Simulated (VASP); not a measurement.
**GaN: single point with r2SCAN**

The system is GaN.

```xyz
12
Lattice="2.2489 -2.2489 0.0000 2.2489 0.0000 -2.2489 9.7455 8.6208 8.6208" Properties=species:S:1:pos:R:3 pbc="T T T"
Ga    5.8095    1.3116    3.5605
Ga    3.5605    1.3116    1.3116
Ga    8.0584    3.5605    3.5605
Ga   12.5563    5.8095    5.8095
Ga    8.0584    5.8095    5.8095
Ga    3.5605   -0.9374   -0.9374
N     6.9339    2.4360    2.4360
N     6.9339    0.1871    0.1871
N     6.9339    4.6850    4.6850
N    11.4318    6.9339    6.9339
N     6.9339    6.9339    6.9339
N     2.4360    0.1871    0.1871
```

```json
{
  "Program": "VASP 6.6.1",
  "Task": "single point",
  "Functional": "r2SCAN",
  "Potentials or basis": "VASP PAW PBE potentials, release 64 (Ga_d, N)",
  "Cutoff": "520 eV",
  "k mesh": "10 × 10 × 2",
  "Occupations": "gaussian, width 0.05 eV",
  "Spin": "no spin polarisation"
}
```

```json
{
 "Pressure": "0.6 GPa",
 "Largest force": "1.569 eV/Å",
 "Band gap on the k mesh": "1.69 eV"
}
```

Forces in eV/Å, atoms in the order of the input:
```
Ga   0.050  0.047  0.047
Ga   0.022  0.131  0.131
Ga   0.039  0.054  0.054
Ga  -0.030 -0.402 -0.402
Ga   0.038  0.064  0.064
Ga  -1.246  0.260  0.260
N   -0.051 -0.048 -0.048
N   -0.066 -0.021 -0.021
N   -0.042 -0.053 -0.053
N    1.500 -0.324 -0.324
N    0.004 -0.110 -0.110
N   -0.218  0.403  0.403
```

Stress tensor (GPa, compression positive):
```
-4.65 -0.32 -0.32
-0.32  3.27  3.68
-0.32  3.68  3.27
```

Levels at points of the mesh, in eV from the valence-band top:
```
           k point  band 50  band 51  band 52  band 53  band 54  band 55  band 56  band 57  band 58  band 59
(0.00, 0.00, 0.00)    -0.50    -0.44    -0.28    -0.21     0.00     1.69     3.24     3.53     4.64     4.71
(0.50, 0.00, 0.00)    -2.32    -1.95    -1.68    -1.34    -0.74     3.18     4.23     4.62     4.98     5.63
(0.50, 0.50, 0.00)    -1.84    -1.84    -1.72    -1.37    -1.24     3.47     3.93     4.61     5.01     5.86
(0.00, 0.00, 0.50)    -0.67    -0.44    -0.40    -0.22    -0.21     2.19     2.57     4.09     4.27     4.85
(0.50, 0.00, 0.50)    -2.08    -1.74    -1.64    -1.34    -0.89     3.38     3.83     4.73     5.38     5.66
(0.50, 0.50, 0.50)    -2.18    -1.96    -1.49    -1.48    -1.30     3.60     3.85     4.58     5.28     5.51
```

It took 31 min on 1 thread of Intel Xeon 8259CL (shared host), peak memory 0.53 GiB.

Caveat: the PAW data sets were made with another functional, which shifts forces and pressure a little. A k mesh can miss the band edges.
